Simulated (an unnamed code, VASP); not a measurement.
One calculation of MoS2, two programs

```
Mo S
1.0
     1.58675    0.91611    6.14367
    -1.58675    0.91611    6.14367
     0.00000   -1.83223    6.14367
Mo S
1 2
Cartesian
  0.0000 0.0000 0.0000
  0.0000 0.0000 13.7938
  0.0000 0.0000 10.7803
```

Change from the starting cell: volume scaled by 1.01.

Alike in both runs: task single point; functional PBE; k mesh 13 × 13 × 13; occupations fermi-dirac, width 0.05 eV; no spin polarisation.

|  | VASP | unnamed code |
| --- | --- | --- |
| version | VASP 6.6.1 | unnamed code |
| potentials or method | VASP PAW PBE potentials, release 64 (Mo_sv, S), cutoff 520 eV | all-electron LAPW, scalar-relativistic |

The unnamed code gave:

- pressure (GPa): 7.6
- traceless stress, the component that is largest in VASP (GPa): 4.52
- rms of the force components (eV/Å): 0.521

Question: What did VASP give for the same quantities?

Answer: Pressure (GPa): 7.4; traceless stress, the component that is largest in VASP (GPa): 4.48; rms of the force components (eV/Å): 0.513.

Atom by atom the forces differ by 0.009 eV/Å (rms over components). The unnamed code ran all-electron here, and VASP with PAW potentials.

Run times:

|  | VASP | unnamed code |
| --- | --- | --- |
| wall time | not given | 139 s |
| run on | 1 core | 1 thread |
| processor | AMD EPYC 9R45 (Zen 5) | Intel Xeon Platinum 8488C (Sapphire Rapids) |
| launch command | `mpirun -np 1 vasp_std > vasp.out` | `dft run input.yaml --threads 1 --pin off --max-ram 4096MiB --backend cpu --events-out ev --progress --plain --runs-dir out` |

Each time is that of a single run on a host shared with other jobs, which can slow it. A run may also have computed things that aren't shown. The unnamed code was a development build.
